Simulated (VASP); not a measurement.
Input of a VASP 6.6.1 run:

Contents of INCAR:

```
PREC     = Accurate       # precision mode
ENCUT    = 600            # plane-wave cutoff, eV
EDIFF    = 1E-7           # SCF threshold, eV
ISMEAR   = 0              # smearing method
SIGMA    = 0.05           # smearing width, eV
LREAL    = F              # projectors in reciprocal space
LASPH    = T              # aspherical terms in the spheres
NELM     = 200            # most SCF steps
ALGO     = Normal         # electronic algorithm
ISIF     = 4              # what is computed and relaxed
LWAVE    = F              # write WAVECAR
LCHARG   = F              # write CHGCAR
ISPIN    = 2              # spin polarisation
MAGMOM   = 0.05 0.05 0 0  # initial moments
LORBIT   = 11             # projections on sites
LMAXMIX  = 4              # l up to which the mixer works
GGA      = CA             # functional
IBRION   = 2              # ionic algorithm
NSW      = 60             # ionic steps
EDIFFG   = -0.04          # ionic threshold
GGA_COMPAT= F            
NELMIN   = 4
```

File KPOINTS:

```
Automatic mesh
0
Gamma
  8 8 6
```

POSCAR

```
TaN
1.0
    2.8799725086      0.0000000000      0.0000000000
   -1.4399862543      2.4941293546      0.0000000000
    0.0000000000      0.0000000000      5.7895234599
Ta N
2 2
Direct
    0.0000000000      0.0000000000      0.0000000000
    0.0000000000      0.0000000000      0.5000000000
    0.3333333333      0.6666666667      0.2500000000
    0.6666666667      0.3333333333      0.7500000000
```

Potentials or basis: VASP PAW LDA potentials, release 64 (Ta_pv, N).

The run is started by

```sh
$ cat potpaw_LDA.64/Ta_pv/POTCAR potpaw_LDA.64/N/POTCAR > POTCAR
$ mpirun -np 1 vasp_std > vasp.out
```

(1) Predict the net moment.

(2) Predict the band gap on the k mesh.

## Answers

(1) 0.00 μB per cell.

(2) zero (filled and empty bands overlap).

Caveat: spin-orbit coupling is left out, which moves the levels of the heavy elements.

The LDA cell relaxation behind this (4 atoms in its input) took 2.7 min (wall time) on one MPI rank of virtual AMD Turin. The host was shared with other jobs.
